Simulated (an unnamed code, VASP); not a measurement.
# Rh in VASP and in the unnamed code

```xyz
1
Lattice="0.0000 1.9287 1.9287 1.9287 0.0000 1.9287 1.9287 1.9287 0.0000" Properties=species:S:1:pos:R:3 pbc="T T T"
Rh    0.0000    0.0000    0.0000
```

Alike in both runs: task relaxation of cell and atoms; functional RPBE; k mesh 18 × 18 × 18; occupations gaussian, width 0.1 eV; no spin polarisation.

|  | VASP | unnamed code |
| --- | --- | --- |
| version | VASP 6.6.1 | unnamed code |
| potentials or method | VASP PAW PBE potentials, release 64 (Rh_pv) | scalar-relativistic, plane waves, PAW |
| plane-wave cutoff (eV) | 600 | 420 |
| valence electrons in the cell | 15 | 17 |

```csv
,VASP,unnamed code,unnamed code less VASP
"gap on the k mesh at the Fermi level, each at its own relaxed structure (eV)",none,none,-
relaxed volume (Å³/atom),14.30,14.31,+0.003
relaxed length of the cell vector where the two differ most in proportion (Å),2.725,2.725,+0.0002
```

VASP's potentials were made for PBE, not for RPBE. A gap of «none» marks a metal or a gap that the smearing closes. VASP's potentials hold 15 valence electrons a cell and the unnamed code's 17, so a difference there can come from the potentials and not from the codes.

How long it took:

- unnamed code: 4 s of wall time on 2 threads of an Arm Neoverse V2, started by `dft run input.yaml --threads 2 --pin off --max-ram 5120MiB --backend cpu --events-out ev --progress --plain --runs-dir out`.

Each run was timed once on a host shared with other jobs, which can slow it. The unnamed code's time covers its whole relaxation, of 4 steps. The unnamed code was a development build.
